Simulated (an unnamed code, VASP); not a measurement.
## One calculation of B2Sb3Os, two programs

```
B Sb Os
1.0
     4.04340    0.00000    0.00000
     0.00000    4.04340    0.00000
     0.00000    0.00000    7.55336
B Sb Os
2 3 1
Cartesian
  0.0000 2.0217 6.4357
  2.0217 0.0000 1.1176
  2.0217 2.0217 0.0000
  0.0000 2.0217 4.1766
  2.0217 0.0000 3.3768
  0.0000 0.0000 0.0000
```

Change from the starting cell: species swapped into the Hf2CuSb3 type (P-4m2, No. 115).

Alike in both runs: functional PBE; k mesh 6 × 6 × 2; occupations gaussian, width 0.1 eV; no spin polarisation.

The unnamed code relaxed the structure, and its values are those at the end. VASP's run is a single point on that final structure, the one shown.

```csv
,VASP,unnamed code
version,VASP 6.6.1,unnamed code
potentials or method,"VASP PAW PBE potentials, release 64 (B, Sb, Os)","scalar-relativistic, plane waves, PAW"
plane-wave cutoff (eV),520,420
valence electrons in the cell,29,67
```

The unnamed code gave:

| Item | Value |
| --- | --- |
| gap on the k mesh at the Fermi level (eV) | none |
| pressure (GPa) | 0.1 |
| rms of the force components (eV/Å) | 0.004 |

Estimate VASP's values.

gap on the k mesh at the Fermi level (eV): none; pressure (GPa): 0.4; rms of the force components (eV/Å): 0.013.

A gap of «none» marks a metal or a gap that the smearing closes. The functional is the same, so the differences come from potentials, cutoffs and numerics. VASP's potentials hold 29 valence electrons a cell and the unnamed code's 67, so a difference there can come from the potentials and not from the codes.

The k mesh is coarse, so the values compare programs but aren't converged. Spin-orbit coupling is off throughout.

How long it took:

|  | unnamed code | VASP |
| --- | --- | --- |
| wall time | 158 s | not given |
| run on | 1 thread | 1 core |
| processor | Arm Neoverse V2 | virtual AMD Turin |
| launch command | `dft run input.yaml --threads 1 --pin off --max-ram 2560MiB --backend cpu --events-out ev --progress --plain --runs-dir out` | `mpirun -np 1 vasp_std > vasp.out` |

Each time is that of a single run on a shared host, so it is rough. The unnamed code's time covers its whole relaxation, of 19 steps. The unnamed code was a development build.
